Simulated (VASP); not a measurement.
Set up this calculation in VASP 6.6.1, as the native input.

```
Task                   : single point
Functional             : PBE
Potentials or basis    : VASP PAW PBE potentials, release 64 (W_sv, F)
Cutoff                 : 520 eV
k mesh                 : 11 × 11 × 11
Occupations            : fermi-dirac, width 0.05 eV
Spin                   : no spin polarisation
Dipole correction      : no
Further INCAR settings : ALGO = Normal; EDIFF = 1e-07; NBANDS = 18
```

The structure of WF lies in POSCAR:

```
WF
1.0
    1.3688997493      0.7903362838      5.0039439823
   -1.3688997493      0.7903362838      5.0039439823
    0.0000000000     -1.5806676324      5.0039447618
W F
1 1
Direct
    0.8132560610      0.8132560610      0.8132560610
    0.9379839390      0.9379839390      0.9379839390
```

One way to write it, as run:

INCAR

```
PREC = Accurate
ENCUT = 520
EDIFF = 1E-7
ISMEAR = -1
SIGMA = 0.05
LREAL = F
LASPH = T
NELM = 100
ALGO = Normal
ISIF = 2
LWAVE = F
LCHARG = T
GGA = PE
LELF = T
LVHAR = T
NBANDS = 18
```

KPOINTS

```
Automatic mesh
0
Gamma
  11 11 11
```

Potentials or basis: VASP PAW PBE potentials, release 64 (W_sv, F).

The run is started by

```sh
$ cat potpaw_PBE.64/W_sv/POTCAR potpaw_PBE.64/F/POTCAR > POTCAR
$ mpirun -np 1 vasp_std > vasp.out
```

Results of the run:

```
Pressure               : 1.1 GPa
Largest force          : 0.395 eV/Å
Band gap on the k mesh : zero (an odd number of electrons rules out a gap without spin polarisation)
```

Caveat: spin-orbit coupling is left out, which moves the levels of the heavy elements; an odd number of electrons without spin polarisation forces a metal; a magnetic or distorted state may lie lower.

Wall time 4.1 min on 1 thread of Intel(R) Xeon(R) 6975P-C (Granite Rapids), with other jobs on the host, peak memory 0.29 GiB.
